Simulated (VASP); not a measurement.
# H4C (Pm-3m) in VASP: a series of runs

The runs below take H4C through relaxation of cell and atoms, single point, with PBE+D3(BJ).

All numbers are computed with VASP 6.6.1; they aren't measurements. Logs are shortened: lines on timing, memory, paths and dates and some standing lists are left out, and cuts for length are marked.

### Step 1. The cell of the first run

Symmetry: Pm-3m, No. 221, cubic system. Conventional cell: a = 2.746 Å, b = 2.746 Å, c = 2.746 Å, α = 90.00°, β = 90.00°, γ = 90.00°. H (site symmetry 4/mmm) has 2 C at 1.37 Å within 1.8 Å. Within 2.6 Å of H (site symmetry m-3m) lie 12 H at 1.94 Å and 8 C at 2.38 Å. C (site symmetry m-3m) has 6 H at 1.37 Å within 1.8 Å.

The cell was generated, and may not be a known phase.

### Step 2. Relaxation of cell and atoms, PBE+D3(BJ)

INCAR

```
  PREC = Accurate
  ENCUT = 600
  EDIFF = 1E-7
  ISMEAR = 0
  SIGMA = 0.1
  LREAL = F
  LASPH = T
  NELM = 120
  ALGO = Normal
  ISIF = 3
  LWAVE = F
  LCHARG = F
  GGA = PE
  IVDW = 12
  IBRION = 2
  NSW = 100
  EDIFFG = -0.01
  GGA_COMPAT = F
  NELMIN = 4
```

KPOINTS

```
regular mesh
0
Gamma
  14 14 14
```

POSCAR

```
H4C
1.0
    2.7458818195      0.0000000000      0.0000000000
    0.0000000000      2.7458818195      0.0000000000
    0.0000000000      0.0000000000      2.7458818195
H C
4 1
Direct
    0.0000000000      0.5000000000      0.5000000000
    0.5000000000      0.5000000000      0.0000000000
    0.5000000000      0.0000000000      0.5000000000
    0.0000000000      0.0000000000      0.0000000000
    0.5000000000      0.5000000000      0.5000000000
```

Potentials or basis: VASP PAW PBE potentials, release 64 (H, C).

Started as:

```
$ cat potpaw_PBE.64/H/POTCAR potpaw_PBE.64/C/POTCAR > POTCAR
$ mpirun -np 1 vasp_std > vasp.out
```

OUTCAR:

```text
PREC = Accurate
   ENCUT = 600
   EDIFF = 1E-7
   ISMEAR = 0
   LREAL = F
   LASPH = T
   NELM = 120
   ISIF = 3
   GGA = PE
   IVDW = 12
   IBRION = 2
   NSW = 100
   EDIFFG = -0.01
   NELMIN = 4
 IVDW          = 12

 ion  position               nearest neighbor table
   1  0.000  0.500  0.500-   5 1.37   5 1.37
   2  0.500  0.500  0.000-   5 1.37   5 1.37
   3  0.500  0.000  0.500-   5 1.37   5 1.37
   4  0.000  0.000  0.000-
   5  0.500  0.500  0.500-   1 1.37   2 1.37   3 1.37   2 1.37   3 1.37   1 1.37

  LATTYP: Found a simple cubic cell.
 ALAT       =     2.7458818195

  Lattice vectors:

 A1 = (   2.7458818195,   0.0000000000,   0.0000000000)
 A2 = (   0.0000000000,   2.7458818195,   0.0000000000)
 A3 = (   0.0000000000,   0.0000000000,   2.7458818195)

Analysis of symmetry for initial positions (statically):
=====================================================================
 Subroutine PRICEL returns:
 Original cell was already a primitive cell.

 Routine SETGRP: Setting up the symmetry group for a
 simple cubic supercell.

 Subroutine GETGRP returns: Found 48 space group operations
 (whereof 48 operations were pure point group operations)
 out of a pool of 48 trial point group operations.

The static configuration has the point symmetry O_h .

Analysis of symmetry for dynamics (positions and initial velocities):
=====================================================================
 Subroutine PRICEL returns:
 Original cell was already a primitive cell.

 Routine SETGRP: Setting up the symmetry group for a
 simple cubic supercell.

 Subroutine GETGRP returns: Found 48 space group operations
 (whereof 48 operations were pure point group operations)
 out of a pool of 48 trial point group operations.

The dynamic configuration has the point symmetry O_h .

 Subroutine INISYM returns: Found 48 space group operations
 (whereof 48 operations are pure point group operations),
 and found     1 'primitive' translations

----------------------------------------------------------------------------------------

                                     Primitive cell

  volume of cell :      20.7036

  direct lattice vectors                    reciprocal lattice vectors
     2.745881820  0.000000000  0.000000000     0.364181733  0.000000000  0.000000000
     0.000000000  2.745881820  0.000000000     0.000000000  0.364181733  0.000000000
     0.000000000  0.000000000  2.745881820     0.000000000  0.000000000  0.364181733

  length of vectors
     2.745881820  2.745881820  2.745881820     0.364181733  0.364181733  0.364181733

  position of ions in fractional coordinates (direct lattice)
     0.000000000  0.500000000  0.500000000
     0.500000000  0.500000000  0.000000000
     0.500000000  0.000000000  0.500000000
     0.000000000  0.000000000  0.000000000
     0.500000000  0.500000000  0.500000000

  ion indices of the primitive-cell ions
   primitive index   ion index
                 1           1
                 2           2
                 3           3
                 4           4
                 5           5

----------------------------------------------------------------------------------------

 KPOINTS: regular mesh

Automatic generation of k-mesh.
 Grid dimensions read from file:
 generate k-points for:   14   14   14

 Generating k-lattice:

  Cartesian coordinates                     Fractional coordinates (reciprocal lattice)
     0.026012981  0.000000000  0.000000000     0.071428571  0.000000000  0.000000000
     0.000000000  0.026012981  0.000000000     0.000000000  0.071428571  0.000000000
     0.000000000  0.000000000  0.026012981     0.000000000  0.000000000  0.071428571

  Length of vectors
     0.026012981  0.026012981  0.026012981

  Shift w.r.t. Gamma in fractional coordinates (k-lattice)
     0.000000000  0.000000000  0.000000000

 Subroutine IBZKPT returns following result:
 ===========================================

 Found    120 irreducible k-points:

 Following reciprocal coordinates:
            Coordinates               Weight
  0.000000  0.000000  0.000000      1.000000
  0.071429  0.000000  0.000000      6.000000
  0.142857  0.000000  0.000000      6.000000
  0.214286  0.000000  0.000000      6.000000
  0.285714  0.000000  0.000000      6.000000
  0.357143  0.000000  0.000000      6.000000
[... 16 lines left out ...]
  0.285714  0.214286  0.000000     24.000000
  0.357143  0.214286  0.000000     24.000000
 [... further k-points ...]
   k-points           NKPTS =    120   k-points in BZ     NKDIM =    120   number of bands    NBANDS=      8
   number of dos      NEDOS =    301   number of ions     NIONS =      5
   total plane-waves  NPLWV =  13824
   dimension x,y,z NGX =    24 NGY =   24 NGZ =   24
   dimension x,y,z NGXF=    48 NGYF=   48 NGZF=   48
   ions per type =               4   1
   NGX,Y,Z   is equivalent  to a cutoff of  14.53, 14.53, 14.53 a.u.
   NGXF,Y,Z  is equivalent  to a cutoff of  29.06, 29.06, 29.06 a.u.
 SYSTEM =  unknown system
   PREC   = accura    normal or accurate (medium, high low for compatibility)
   ISTART =      0    job   : 0-new  1-cont  2-samecut
   ICHARG =      2    charge: 1-file 2-atom 10-const
   ISPIN  =      1    spin polarized calculation?
   LNONCOLLINEAR =      F non collinear calculations
   LSORBIT =      F    spin-orbit coupling
   LASPH  =      T    aspherical Exc in radial PAW
   ENCUT  =  600.0 eV  44.10 Ry    6.64 a.u.   5.48  5.48  5.48*2*pi/ulx,y,z
   NELM   =    120;   NELMIN=  4; NELMDL= -5     # of ELM steps
   EDIFF  = 0.1E-06   stopping-criterion for ELM
   LREAL  =      F    real-space projection
   EDIFFG = -.1E-01   stopping-criterion for IOM
   NSW    =    100    number of steps for IOM
   IBRION =      2    ionic relax: 0-MD 1-quasi-New 2-CG
   NFREE  =      1    steps in history (QN), initial steepest desc. (CG)
   ISIF   =      3    stress and relaxation
   ISYM   =      2    0-nonsym 1-usesym 2-fastsym
   POTIM  = 0.5000    time-step for ionic-motion
   TEBEG  =    0.0;   TEEND  =   0.0 temperature during run
   PSTRESS=    0.0 pullay stress
   NELECT =       8.0000    total number of electrons
   NUPDOWN=      -1.0000    fix difference up-down
   EMIN   =  10.00;   EMAX   =-10.00  energy-range for DOS
   EFERMI =   0.00;   METHOD = LEGACY
   ISMEAR =     0;   SIGMA  =   0.10  broadening in eV -4-tet -1-fermi 0-gaus
   EFERMI_NEDOS =   21; number of points for ismear=-14 and -15
   IALGO  =     38    algorithm
   IMIX   =      4    mixing-type and parameters
     AMIX     =   0.40;   BMIX     =  1.00
     AMIX_MAG =   1.60;   BMIX_MAG =  1.00
  volume/ion in A,a.u.               =       4.14        27.94
  Fermi-wavevector in a.u.,A,eV,Ry     =   1.192403  2.253315 19.345096  1.421824
  Thomas-Fermi vector in A             =   2.328442
   LORBIT       =      0    0 simple, 1 ext, 2 COOP (PROOUT), +10 PAW based schemes
   GGA     = PE    functional components
   LHFCALC =     F    Hartree Fock is set to
   AEXX    =    0.0000 exact exchange contribution
   IVDW    =    12    specifies the selected vdW correction
   LEPSILON=     F    determine dielectric tensor
   LRPA    =     F    only Hartree local field effects (RPA)
 conjugate gradient relaxation of ions
 non-spin polarized calculation
 Gauss-broadening in eV      SIGMA  =   0.10
  energy-cutoff  :      600.00
  volume of cell :       20.70
 maximum number of plane-waves:       739
 NGX is ok and might be reduce to    24
   NGX = 11   NGY = 11   NGZ = 11

 number of electron       8.0000001 magnetization

 Free energy of the ion-electron system (eV)
  ---------------------------------------------------
  ext. energy  EPLUGINS =         0.00000000
  ---------------------------------------------------
  free energy    TOTEN  =       -16.96468919 eV

  energy without entropy =      -16.96143279  energy(sigma->0) =      -16.96306099

 E-fermi :   2.8618     XC(G=0): -10.9017

 val. band max:        2.8531429306   @ k =   0.3571   0.3571   0.2143
 cond. band min:       2.9295707072   @ k =   0.5000   0.2143   0.2143
 fundamental gap:      0.0764277766
 Fermi energy:         2.8617681748

 k-point     1 :       0.0000    0.0000    0.0000
  band No.  band energies     occupation
      1     -13.8164      2.00000
      2       2.9451      0.23884
      3       2.9451      0.23884
      4       2.9451      0.23884
      5       3.1487      0.00005
      6       4.4082      0.00000
      7       4.4082      0.00000
      8      19.0531      0.00000

 k-point     2 :       0.0714    0.0000    0.0000
  band No.  band energies     occupation
      1     -13.7359      2.00000
      2       1.2885      2.00000
      3       2.9843      0.08316
      4       2.9843      0.08316
      5       3.3973      0.00000
      6       4.4496      0.00000
      7       5.9392      0.00000
      8      18.6194      0.00000

 k-point     3 :       0.1429    0.0000    0.0000
  band No.  band energies     occupation
      1     -13.4963      2.00000
      2      -0.6882      2.00000
      3       3.0964      0.00091
      4       3.0964      0.00091
      5       3.5648      0.00000
      6       4.5679      0.00000
      7       8.0643      0.00000
      8      17.7491      0.00000
[... 210 lines left out ...]
 k-point    23 :       0.2857    0.2143    0.0000
  band No.  band energies     occupation
      1     -11.8826      2.00000
      2      -3.6950      2.00000
      3      -1.5900      2.00000
      4       3.7482      0.00000
      5       3.9163      0.00000
      6       8.3708      0.00000
      7      13.1990      0.00000
      8      15.8457      0.00000

 k-point    24 :       0.3571    0.2143    0.0000
  band No.  band energies     occupation
      1     -11.2748      2.00000
      2      -5.1040      2.00000
      3      -1.2147      2.00000
      4       3.7030      0.00000
      5       3.9226      0.00000
      6       8.4079      0.00000
      7      13.7000      0.00000
      8      16.1422      0.00000

 [... further k-points ...]

------------------------ aborting loop because EDIFF is reached ----------------------------------------

 Edisp (eV)   -0.50178

 E8    (eV) :    -0.1071

  FORCE on cell =-STRESS in cart. coord.  units (eV):
  Direction    XX          YY          ZZ          XY          YZ          ZX
  --------------------------------------------------------------------------------------
  -------------------------------------------------------------------------------------
  Total      -0.01949    -0.01949    -0.01949     0.00000     0.00000    -0.00000
  in kB      -1.50791    -1.50791    -1.50791     0.00000     0.00000    -0.00000
  external pressure =       -1.51 kB  Pullay stress =        0.00 kB

 VOLUME and BASIS-vectors are now :
 -----------------------------------------------------------------------------
  energy-cutoff  :      600.00
  volume of cell :       20.70
      direct lattice vectors                 reciprocal lattice vectors
     2.745881820  0.000000000  0.000000000     0.364181733  0.000000000  0.000000000
     0.000000000  2.745881820  0.000000000     0.000000000  0.364181733  0.000000000
     0.000000000  0.000000000  2.745881820     0.000000000  0.000000000  0.364181733

 POSITION                                       TOTAL-FORCE (eV/Angst)
 -----------------------------------------------------------------------------------
      0.00000      1.37294      1.37294         0.000000      0.000000      0.000000
      1.37294      1.37294      0.00000         0.000000      0.000000      0.000000
      1.37294      0.00000      1.37294         0.000000      0.000000      0.000000
      0.00000      0.00000      0.00000         0.000000      0.000000      0.000000
      1.37294      1.37294      1.37294         0.000000      0.000000      0.000000
 -----------------------------------------------------------------------------------
    total drift:                                0.000000     -0.000000     -0.000000

  FREE ENERGIE OF THE ION-ELECTRON SYSTEM (eV)
  ---------------------------------------------------
  free  energy   TOTEN  =       -17.4664712352 eV

  energy  without entropy=      -17.4632148296  energy(sigma->0) =      -17.46484303

 reached required accuracy - stopping structural energy minimisation
```

It took 12 s on 1 thread of Intel Xeon (Emerald Rapids), shared host; peak memory 0.17 GiB.

What came out:

| Quantity | Value |
| --- | --- |
| Free energy | -17.4665 eV |
| Pressure after relaxing | -0.2 GPa |
| Band gap on the k mesh | zero (bands 4 and 5 overlap by 2.55 eV) |
| Dispersion energy per atom | -0.100 eV |

Final structure:
```yaml
crystal:
  lattice:
    - [2.74588, 0.00000, 0.00000]
    - [0.00000, 2.74588, 0.00000]
    - [0.00000, 0.00000, 2.74588]
  atoms:
    - { symbol: H, position: [0.00000, 0.50000, 0.50000] }
    - { symbol: H, position: [0.50000, 0.50000, 0.00000] }
    - { symbol: H, position: [0.50000, 0.00000, 0.50000] }
    - { symbol: H, position: [0.00000, 0.00000, 0.00000] }
    - { symbol: C, position: [0.50000, 0.50000, 0.50000] }
```

Levels at points of the mesh, in eV from the Fermi level:
```tsv
k point	band 1	band 2	band 3	band 4	band 5	band 6	band 7	band 8
(0.00, 0.00, 0.00)	-16.68	0.08	0.08	0.08	0.29	1.55	1.55	16.19
(0.50, 0.00, 0.00)	-13.97	-10.08	0.98	0.98	1.90	2.49	8.24	15.21
(0.50, 0.50, 0.00)	-11.27	-8.08	-8.08	-2.16	1.68	7.18	13.96	13.96
(0.50, 0.50, 0.50)	-7.86	-6.98	-6.98	-6.98	0.27	6.42	6.42	6.42
```

Caveat: the relaxation stopped at its first step, so nothing moved.

[end of part 1 of 2]

The gap in the log of VASP goes by the Fermi energy; the results here count the filled bands.